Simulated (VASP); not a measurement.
A run of VASP 6.6.1:

File INCAR:

```
SYSTEM = MnO
  PREC = Accurate
  ENCUT = 600
  EDIFF = 1E-6
  ISMEAR = 0
  SIGMA = 0.02
  LREAL = .False.
  LASPH = .True.
  NELM = 200
  ALGO = Normal
  ISIF = 2
  LWAVE = .False.
  LCHARG = .True.
  ISPIN = 2
  MAGMOM = 5 5 0 0
  LORBIT = 11
  LMAXMIX = 4
  LDAU = .True.
  LDAUTYPE = 2
  LDAUL = 2 -1
  LDAUU = 6 0
  LDAUJ = 0 0
  LDAUPRINT = 1
  GGA = PE
  LELF = .True.
  LVHAR = .True.
  NBANDS = 31
  GGA_COMPAT = .False.
```

The input KPOINTS:

```
Automatic mesh
0
Gamma
  6 8 8
  0 0 0
```

The input POSCAR:

```
MnO
1.0
    0.0000000000      0.0000000000      4.4316000000
    2.2158000000      2.2158000000      0.0000000000
   -2.2158000000      2.2158000000      0.0000000000
Mn O
2 2
Direct
    0.0000000000      0.0000000000      0.0000000000
    0.5000000000      0.5000000000      0.5000000000
    0.0000000000      0.5000000000      0.5000000000
    0.5000000000      0.0000000000      0.0000000000
```

Potentials or basis: VASP PAW PBE potentials, release 64 (Mn_pv, O).

Command:

```console
$ cat potpaw_PBE.64/Mn_pv/POTCAR potpaw_PBE.64/O/POTCAR > POTCAR
$ mpirun -np 1 vasp_std > vasp.out
```

Hardware: 1 thread of Oxide Virtual Turin-like Processor, on a shared host.

**Question.** How long does it take, and how much memory?

**Answer.** Wall time 2.3 min on 1 thread of Oxide Virtual Turin-like Processor (shared host), peak memory 0.25 GiB. Counts: scf iterations 15, k points 60.
